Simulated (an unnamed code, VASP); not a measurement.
## Al in VASP and in the unnamed code

```xyz
31
Lattice="8.1000 0.0000 0.0000 0.0000 8.1000 0.0000 0.0000 0.0000 8.1000" Properties=species:S:1:pos:R:3 pbc="T T T"
Al    4.0566    0.0000   -0.0066
Al    6.0750    2.0184   -0.0066
Al    6.0750    0.0000    2.0250
Al   -0.0066    0.0000   -0.0066
Al    2.0250    2.0509    0.0259
Al    4.0241    4.0500    0.0259
Al    6.0750    6.0816   -0.0066
Al    2.0250    0.0000    2.0250
Al    6.0750    4.0500    2.0250
Al    4.0566    0.0000    4.0566
Al    6.0750    2.0184    4.0566
Al    6.0750    0.0000    6.0750
Al    0.0259    4.0500    0.0259
Al    2.0250    6.0491    0.0259
Al    0.0259    2.0509    2.0250
Al    4.0241    2.0509    2.0250
Al    4.0241    6.0491    2.0250
Al   -0.0066    0.0000    4.0566
Al    2.0250    2.0509    4.0241
Al    4.0241    4.0500    4.0241
Al    6.0750    6.0816    4.0566
Al    2.0250    0.0000    6.0750
Al    4.0566    2.0184    6.0750
Al    6.0750    4.0500    6.0750
Al    0.0259    6.0491    2.0250
Al    0.0259    4.0500    4.0241
Al    2.0250    6.0491    4.0241
Al   -0.0066    2.0184    6.0750
Al    2.0250    4.0500    6.0750
Al    4.0566    6.0816    6.0750
Al   -0.0066    6.0816    6.0750
```

Alike in both runs: functional PBE; k mesh 3 × 3 × 3; occupations fermi-dirac, width 0.15 eV; no spin polarisation.

The unnamed code relaxed the structure, and its values are those at the end. VASP's run is a single point on that final structure, the one shown.

|  | VASP | unnamed code |
| --- | --- | --- |
| version | VASP 6.6.1 | unnamed code |
| potentials or method | VASP PAW PBE potentials, release 64 (Al) | scalar-relativistic, plane waves, PAW |
| plane-wave cutoff (eV) | 520 | 420 |
| valence electrons in the cell | 93 | 93 |

VASP gave:

```
rms of the force components (eV/Å) : 0.013
```

**Question.** Which values does the unnamed code return?

**Answer.** rms of the force components (eV/Å): 0.016.

With one functional, cell and mesh, what is left measures potentials, basis and numerics.

Run times:

- unnamed code: 7.2 s of wall time on 4 threads of an Arm Neoverse V2, started by `dft run input.yaml --threads 4 --pin off --max-ram 10240MiB --backend cpu --events-out ev --progress --plain --runs-dir out`.

Each time is that of a single run on a shared host, so it is rough. The unnamed code's time covers its whole relaxation, of 2 steps. The unnamed code was a development build. These times show the scale of the cost.
